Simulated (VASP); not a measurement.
A run of VASP 6.6.1:

File INCAR:

```
  ALGO = Normal
  EDIFF = 1E-6
  ENCUT = 520
  GGA = PE
  ISIF = 2
  ISMEAR = 0
  ISPIN = 2
  LASPH = T
  LCHARG = F
  LMAXMIX = 6
  LORBIT = 11
  LREAL = F
  LWAVE = F
  MAGMOM = 0 0 0 1 0 0 0 0
  NBANDS = 48
  NELM = 150
  PREC = Accurate
  SIGMA = 0.15
```

Contents of KPOINTS:

```
k-points
0
Gamma
  3 3 1
```

File POSCAR:

```
La3RuN4
1.0
    3.8712622648      0.0000000000      0.0000000000
    0.0000000000      3.8712622648      0.0000000000
    0.0000000000      0.0000000000      9.8974039632
La Ru N
3 1 4
Direct
    0.5000000000      0.5000000000      0.2982003242
    0.0000000000      0.0000000000      0.0000000000
    0.5000000000      0.5000000000      0.7017996758
    0.0000000000      0.0000000000      0.5000000000
    0.5000000000      0.0000000000      0.5478486337
    0.0000000000      0.5000000000      0.4521513663
    0.5000000000      0.0000000000      0.1474876478
    0.0000000000      0.5000000000      0.8525123522
```

Potentials or basis: VASP PAW PBE potentials, release 64 (La, Ru_pv, N).

Run with:

```bash
$ cat potpaw_PBE.64/La/POTCAR potpaw_PBE.64/Ru_pv/POTCAR potpaw_PBE.64/N/POTCAR > POTCAR
$ mpirun -np 1 vasp_std > vasp.out
```

Hardware: 1 thread of Intel(R) Xeon(R) Platinum 8259CL CPU @ 2.50GHz (Skylake/Cascade Lake), with other jobs on the host.

Question: Estimate the wall time of this run.

Answer: It took 2 min on 1 thread of Intel(R) Xeon(R) Platinum 8259CL CPU @ 2.50GHz (Skylake/Cascade Lake), on a shared host, peak memory 0.33 GiB. Counts: scf iterations 19, k points 3.
